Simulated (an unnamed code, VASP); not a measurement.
## Two plane-wave programs on P

Contents of INCAR:

```
SYSTEM = P
PREC = Accurate ; ENCUT = 400
EDIFF = 1E-6 ; ISMEAR = 0
SIGMA = 0.04 ; LREAL = .False.
LASPH = .True. ; NELM = 120
ALGO = Normal ; ISIF = 2
LWAVE = .False. ; LCHARG = .False.
LDIPOL = .True. ; IDIPOL = 3
DIPOL = 0.5 0.5 0.663 ; GGA = PS
IVDW = 13 ; NBANDS = 18
GGA_COMPAT = .False. ; NELMDL = -8
```

The input KPOINTS:

```
Automatic mesh
0
Gamma
  12 9 1
  0 0 0
```

POSCAR

```
P
1.0
    3.1924729100      0.0000000000      0.0000000000
    0.0000000000      4.4501137533      0.0000000000
    0.0000000000      0.0000000000     25.6651781874
P
4
Direct
    0.0000000000      0.5844251755      0.6209047148
    0.5000000000      0.9155748245      0.6209047148
    0.5000000000      0.0836524174      0.7047145362
    0.0000000000      0.4163475826      0.7047145362
```

Input for the unnamed code:

```yaml
crystal:
  lattice:
    - [3.19247291, 0.0, 0.0]
    - [0.0, 4.4501137533, 0.0]
    - [0.0, 0.0, 25.6651781874]
  atoms:
    - { symbol: P, position: [0.0, 0.5844251755, 0.6209047148] }
    - { symbol: P, position: [0.5, 0.9155748245, 0.6209047148] }
    - { symbol: P, position: [0.5, 0.0836524174, 0.7047145362] }
    - { symbol: P, position: [0.0, 0.4163475826, 0.7047145362] }
basis:
  ecutwfc: 420
kpoints:
  mp_grid: { grid: [12, 9, 1] }
hamiltonian:
  xc: pbesol
  dispersion: d4
  pseudopotentials: { kind: paw, paw: { folder: soft_1 } }
scf:
  occupations: { method: gaussian, width: 0.04 }
  n_extra_bands: 7
  max_iter: 160
output:
  forces: true
  eigenvalues: true
  write_density: true
  write_potential: true
  elf: true
  volumetric_format: npy
efield:
  axis: 3
  dipole_correction: true
```

Alike in both runs: task single point; functional PBEsol; dispersion D4; k mesh 12 × 9 × 1; occupations gaussian, width 0.04 eV; no spin polarisation.

|  | VASP | unnamed code |
| --- | --- | --- |
| version | VASP 6.6.1 | unnamed code |
| potentials or method | VASP PAW PBE potentials, release 64 (P) | scalar-relativistic, plane waves, PAW |
| plane-wave cutoff (eV) | 400 | 420 |
| valence electrons in the cell | 20 | 20 |

The unnamed code gave:

- gap on the k mesh at the Fermi level (eV): 0.31
- least direct gap on the mesh (eV): 0.33
- rms of the force components (eV/Å): 0.238

Q: Estimate VASP's values.

A: gap on the k mesh at the Fermi level (eV): 0.33; least direct gap on the mesh (eV): 0.35; rms of the force components (eV/Å): 0.237.

VASP's potentials were made for PBE, not for PBEsol, and the unnamed code warns of the same on its side. Atom by atom the forces differ by 0.015 eV/Å (rms over components).

Time and hardware:

|  | unnamed code | VASP |
| --- | --- | --- |
| wall time | 3.3 s | not given |
| run on | 4 threads | 1 core |
| processor | Intel Xeon 6975P-C (Granite Rapids) | Intel Xeon Platinum 8259CL (Skylake/Cascade Lake) |
| launch command | `dft run input.yaml --threads 4 --pin off --max-ram 10240MiB --backend cpu --events-out ev --progress --plain --runs-dir out` | `mpirun -np 1 vasp_std > vasp.out` |

Each run was timed once on a host shared with other jobs, which can slow it. A run may also have computed things that aren't shown. The unnamed code was a development build.
